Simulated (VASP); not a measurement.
The system is AlAs.

```
CELL_PARAMETERS angstrom
0.00000 2.79215 2.79215
2.79215 0.00000 2.79215
2.79215 2.79215 0.00000
ATOMIC_POSITIONS crystal
As 0.75000 0.75000 0.75000
Al 0.00000 0.00000 0.00000
```

Base run:

```yaml
Program: VASP 6.6.1
Functional: r2SCAN
Potentials_or_basis: VASP PAW PBE potentials, release 64 (As, Al)
Cutoff: 550 eV
k_mesh: 8 × 8 × 8
Occupations: fermi-dirac, width 0.05 eV
Spin: no spin polarisation
```

Its results: band gap on the k mesh 1.73 eV, indirect (least direct gap 3.06 eV); pressure 4.2 GPa.

The run is repeated on the same cell with these changes: functional from r2SCAN to PBE; cutoff from 550 eV to 500 eV; dispersion from none to D3(BJ). What comes out?

Band gap on the k mesh 1.36 eV, indirect (least direct gap 2.39 eV); pressure 3.7 GPa.

Several settings changed at once, so the effect can't be laid on one alone.

Caveats: the PAW data sets were made with another functional, which shifts forces and pressure a little (some runs).

A k mesh can miss the band edges.

Wall-clock times with 2 atoms in the input: PBE+D3(BJ) single point, 18 s on one MPI rank of Intel Xeon Platinum 8488C (Sapphire Rapids); r2SCAN single point, 33 s on one MPI rank of Intel Xeon 6975P-C (Granite Rapids). This isn't a like-for-like benchmark. The hosts were shared with other jobs, which can slow a run.
